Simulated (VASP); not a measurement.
Wanted: the native input for a VASP 6.6.1 run.

* Task: single point
* Functional: PBE
* Dispersion: D3(BJ)
* Potentials or basis: VASP PAW PBE potentials, release 64 (B, P)
* Cutoff: 420 eV
* k mesh: 9 × 9 × 1
* Occupations: gaussian, width 0.05 eV
* Spin: no spin polarisation
* Dipole correction: yes
* Further INCAR settings: ALGO = Normal; EDIFF = 1e-06; NBANDS = 16; NELMDL = -8

The structure of BP lies in POSCAR:

```
BP
1.0
    3.2059829897      0.0000000000      0.0000000000
   -1.6029914949      2.7764627132      0.0000000000
    0.0000000000      0.0000000000     17.5000000000
B P
2 2
Direct
    0.3333333333      0.6666666667      0.2570405798
    0.3333333333      0.8333333333      0.4620147844
    0.6666666667      0.3333333333      0.2571428571
    0.0000000000      1.1666666667      0.4619195305
```

This cell differs from its parent crystal: layers slid over each other, then relaxed in part.

One way to write it, as run:

INCAR

```
ALGO = Normal
DIPOL = 0.5 0.5 0.360
EDIFF = 1E-6
ENCUT = 420
GGA = PE
GGA_COMPAT = False
IDIPOL = 3
ISIF = 2
ISMEAR = 0
IVDW = 12
LASPH = True
LCHARG = False
LDIPOL = True
LREAL = False
LWAVE = False
NBANDS = 16
NELM = 120
NELMDL = -8
PREC = Accurate
SIGMA = 0.05
```

KPOINTS

```
k-points
0
Gamma
  9 9 1
```

Potentials or basis: VASP PAW PBE potentials, release 64 (B, P).

The run is started by

```sh
$ cat potpaw_PBE.64/B/POTCAR potpaw_PBE.64/P/POTCAR > POTCAR
$ mpirun -np 1 vasp_std > vasp.out
```

Results of the run:

* Largest force: 0.040 eV/Å
* Band gap on the k mesh: 0.41 eV
* Dispersion energy per atom: -0.179 eV

Caveat: the cell differs from its parent crystal (layers slid over each other, then relaxed in part); semilocal functionals underestimate gaps, and a narrow one can read as zero.

Wall time 2.8 min on 1 thread of Intel Xeon 8481C, with other jobs on the host, peak memory 0.28 GiB.
